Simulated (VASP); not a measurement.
AlAs, 2 atoms in the cell. The cell holds a slab with vacuum, 2 atoms: a = 4.119 Å, b = 4.119 Å, c = 28.000 Å, α = 90.00°, β = 90.00°, γ = 120.00°.  This cell differs from its parent crystal: biaxial strain +0.020.

| Item | Value |
| --- | --- |
| Program | VASP 6.6.1 |
| Task | relaxation of the atoms |
| Functional | PBE |
| Dispersion | D3(BJ) |
| Potentials or basis | VASP PAW PBE potentials, release 64 (Al, As) |
| Cutoff | 450 eV |
| k mesh | 9 × 9 × 1 |
| Occupations | gaussian, width 0.02 eV |
| Spin | no spin polarisation |
| Dipole correction | yes |
| Further INCAR settings | ALGO = Normal; EDIFF = 1e-07; NELMDL = -8; IBRION = 2; EDIFFG = -0.01; NSW = 60 |

Potentials or basis: VASP PAW PBE potentials, release 64 (Al, As).

Run with:

```bash
$ cat potpaw_PBE.64/Al/POTCAR potpaw_PBE.64/As/POTCAR > POTCAR
$ mpirun -np 1 vasp_std > vasp.out
```

Hardware: 1 thread of Oxide Virtual Turin-like Processor (shared host).

**Question.** Estimate the wall time of this run.

**Answer.** It took 6.3 min on 1 thread of Oxide Virtual Turin-like Processor, with other jobs on the host, peak memory 0.39 GiB. Counts: scf iterations 68, k points 12, ion steps 5.
